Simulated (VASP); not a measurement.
MgSe: electric field gradients with PBE

MgSe:

```
CELL_PARAMETERS angstrom
4.24942 0.00000 0.00000
-2.12471 3.68011 0.00000
0.00000 0.00000 6.86186
ATOMIC_POSITIONS crystal
Mg 0.66667 0.33333 0.49831
Mg 0.33333 0.66667 0.99831
Se 0.66667 0.33333 0.87669
Se 0.33333 0.66667 0.37669
```

This cell differs from its parent crystal: volume scaled by 1.02.

```
Program                : VASP 6.6.1
Task                   : electric field gradients
Functional             : PBE
Potentials or basis    : VASP PAW PBE potentials, release 64 (Mg, Se)
Cutoff                 : 520 eV
k mesh                 : 7 × 7 × 4
Occupations            : fermi-dirac, width 0.01 eV
Spin                   : no spin polarisation
Dipole correction      : no
Further INCAR settings : ALGO = Normal; EDIFF = 1e-08; NBANDS = 16
```

```
Pressure               : 0.1 GPa
Largest force          : 0.008 eV/Å
Band gap on the k mesh : 2.57 eV, direct
```

Forces in eV/Å, atoms in the order of the input:
```
Mg   0.000  0.000 -0.008
Mg   0.000  0.000 -0.008
Se   0.000  0.000  0.008
Se   0.000  0.000  0.008
```

Levels at points of the mesh, in eV from the valence-band top:
```tsv
k point	band 6	band 7	band 8	band 9	band 10	band 11
(0.00, 0.00, 0.00)	-0.06	-0.06	0.00	2.57	3.86	6.76
(0.00, 0.00, 0.50)	-0.28	-0.28	-0.28	4.09	4.09	6.90
```

Electric field gradients, principal values (V/Å²):
```csv
atom,least,middle,greatest (by size)
1 Mg,-0.395,-0.395,0.790
2 Mg,-0.395,-0.395,0.790
3 Se,0.545,0.545,-1.090
4 Se,0.545,0.545,-1.090
```

Wall time 52 s on 1 thread of AMD EPYC 7R43 64-Core Processor (Zen 3), on a shared host, peak memory 0.2 GiB.

Caveat: without QUAD_EFG the Cq values of the log hold for a quadrupole moment of 1 mb, not for the nuclei.
